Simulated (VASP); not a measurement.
A run of VASP 6.6.1 is set up as follows.

Contents of INCAR:

```
SYSTEM = SnSe2
PREC     = Accurate       ! precision mode
ENCUT    = 500            ! plane-wave cutoff, eV
EDIFF    = 1E-6           ! SCF threshold, eV
ISMEAR   = 0              ! smearing method
SIGMA    = 0.01           ! smearing width, eV
LREAL    = .False.        ! projectors in reciprocal space
LASPH    = .True.         ! aspherical terms in the spheres
NELM     = 120            ! most SCF steps
ALGO     = Normal         ! electronic algorithm
ISIF     = 2              ! what is computed and relaxed
LWAVE    = .False.        ! write WAVECAR
LCHARG   = .False.        ! write CHGCAR
GGA      = PE             ! functional
NBANDS   = 20             ! bands
GGA_COMPAT= .False.
```

KPOINTS

```
Automatic mesh
0
Gamma
  4 4 4
  0 0 0
```

The input POSCAR:

```
SnSe2
1.0
    1.9122916090      1.1040620752      6.3350940106
   -1.9122916090      1.1040620752      6.3350940106
    0.0000000000     -2.2081241505      6.3350940106
Sn Se
1 2
Direct
    0.0000000000      0.0000000000      0.0000000000
    0.2505568934      0.2505568934      0.2505568934
    0.7494431066      0.7494431066      0.7494431066
```

Potentials or basis: VASP PAW PBE potentials, release 64 (Sn_d, Se).

The run is started by

```bash
$ cat potpaw_PBE.64/Sn_d/POTCAR potpaw_PBE.64/Se/POTCAR > POTCAR
$ mpirun -np 1 vasp_std > vasp.out
```

(1) Estimate the largest force.

(2) What does it give for the band gap on the k mesh?

(3) Estimate the pressure.

Results:

(1) 0.212 eV/Å.

(2) 0.41 eV (least direct gap 0.54 eV).

(3) 3.3 GPa.

Caveat: the k points lie up to 0.48 Å⁻¹ apart; semilocal functionals underestimate gaps, and a narrow one can read as zero; spin-orbit coupling is left out, which moves the levels of the heavy elements.

Time and hardware: the PBE single point behind this (3 atoms in its input) needed 48 s on one MPI rank of Intel Xeon 8481C. The host was shared, so the time is rough.
